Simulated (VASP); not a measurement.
The system is NbSiB3.

```xyz
5
Lattice="3.6752 0.0000 0.0000 0.0000 3.6752 0.0000 0.0000 0.0000 3.6752" Properties=species:S:1:pos:R:3 pbc="T T T"
Nb    0.0000    0.0000    0.0000
Si    1.8376    1.8376    1.8376
B     1.8376    1.8376    0.0000
B     1.8376    0.0000    1.8376
B     0.0000    1.8376    1.8376
```

The cell was generated, and may not be a known phase.

| Property | Result |
| --- | --- |
| Program | VASP 6.6.1 |
| Task | relaxation of cell and atoms |
| Functional | PBE |
| Potentials or basis | VASP PAW PBE potentials, release 64 (Nb_sv, Si, B) |
| Cutoff | 500 eV |
| k mesh | 6 × 6 × 6 |
| Occupations | gaussian, width 0.1 eV |
| Spin | no spin polarisation |

At the start: pressure 28.3 GPa; volume 9.93 Å³/atom.

Q: How do energy, volume and symmetry change on relaxing?

A: Over 3 steps the energy falls by 118.4 meV/atom and the volume is 11.44 Å³/atom (+15.2 %); space group Pm-3m (No. 221, to 0.1 Å) before and after.

The path:
| step | energy change (eV) | largest force (eV/Å) | pressure (GPa) | volume (Å³) |
| --- | --- | --- | --- | --- |
| 1 | 0.0000 | 0.0000 | 28.34 | 49.64 |
| 2 | -0.3197 | 0.0000 | -12.92 | 63.36 |
| 3 | -0.5919 | 0.0000 | -0.12 | 57.20 |

Final structure:
```cif
data_structure
_symmetry_space_group_name_H-M 'P 1'
_symmetry_Int_Tables_number 1
_cell_length_a 3.8530
_cell_length_b 3.8530
_cell_length_c 3.8530
_cell_angle_alpha 90.000
_cell_angle_beta 90.000
_cell_angle_gamma 90.000
_cell_volume 57.20
loop_
_atom_site_label
_atom_site_type_symbol
_atom_site_fract_x
_atom_site_fract_y
_atom_site_fract_z
_atom_site_occupancy
Nb1 Nb 0.00000 0.00000 0.00000 1
Si1 Si 0.50000 0.50000 0.50000 1
B1 B 0.50000 0.50000 0.00000 1
B2 B 0.50000 0.00000 0.50000 1
B3 B 0.00000 0.50000 0.50000 1
```

Caveat: the volume moved by over 15 % at a fixed basis, so the end points are rough; the highest band is partly filled, so the run has too few bands.

The PBE cell relaxation behind this (5 atoms in its input) took 60 s (wall time) on one MPI rank of Intel Xeon (Emerald Rapids). Launch command: `mpirun -np 1 vasp_std > vasp.out`. The host was shared, so the time is rough.
